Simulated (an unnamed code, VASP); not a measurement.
# Two plane-wave programs on LiNbO3

```
CELL_PARAMETERS angstrom
2.70545 1.56199 4.64201
-2.70545 1.56199 4.64201
0.00000 -3.12399 4.64201
ATOMIC_POSITIONS crystal
Li 0.28159 0.28159 0.28159
Li 0.78159 0.78159 0.78159
Nb 0.00049 0.00049 0.00049
Nb 0.50049 0.50049 0.50049
O 0.11046 0.35803 0.72110
O 0.72110 0.11046 0.35803
O 0.35803 0.72110 0.11046
O 0.22110 0.85803 0.61046
O 0.85803 0.61046 0.22110
O 0.61046 0.22110 0.85803
```

Alike in both runs: task single point; functional PBE; k mesh 6 × 6 × 6; occupations gaussian, width 0.05 eV; no spin polarisation.

|  | VASP | unnamed code |
| --- | --- | --- |
| version | VASP 6.6.1 | unnamed code |
| potentials or method | VASP PAW PBE potentials, release 64 (Li_sv, Nb_sv, O) | scalar-relativistic, plane waves, PAW |
| plane-wave cutoff (eV) | 520 | 520 |
| valence electrons in the cell | 68 | 68 |

```csv
,VASP,unnamed code,unnamed code less VASP
gap on the k mesh at the Fermi level (eV),3.15,3.16,+0.013
least direct gap on the mesh (eV),3.21,3.22,+0.011
rms of the force components (eV/Å),0.489,0.491,+0.0017
```

Atom by atom the forces differ by 0.007 eV/Å (rms over components). With one functional, cell and mesh, what is left measures potentials, basis and numerics.

Noted on VASP's run: the cutoff is under 1.25 times that of the potentials, so the pressure is a little rough.

Cost of the runs:

|  | VASP | unnamed code |
| --- | --- | --- |
| wall time | not given | 5.6 s |
| run on | 1 core | 4 threads |
| processor | AMD EPYC 9R45 (Zen 5) | Arm Neoverse V1 |
| launch command | `mpirun -np 1 vasp_std > vasp.out` | `dft run input.yaml --threads 4 --pin off --max-ram 8192MiB --backend cpu --events-out ev --progress --plain --runs-dir out` |

Each time is that of a single run on a shared host, so it is rough. A time includes anything else that the run computed. The unnamed code was a development build.
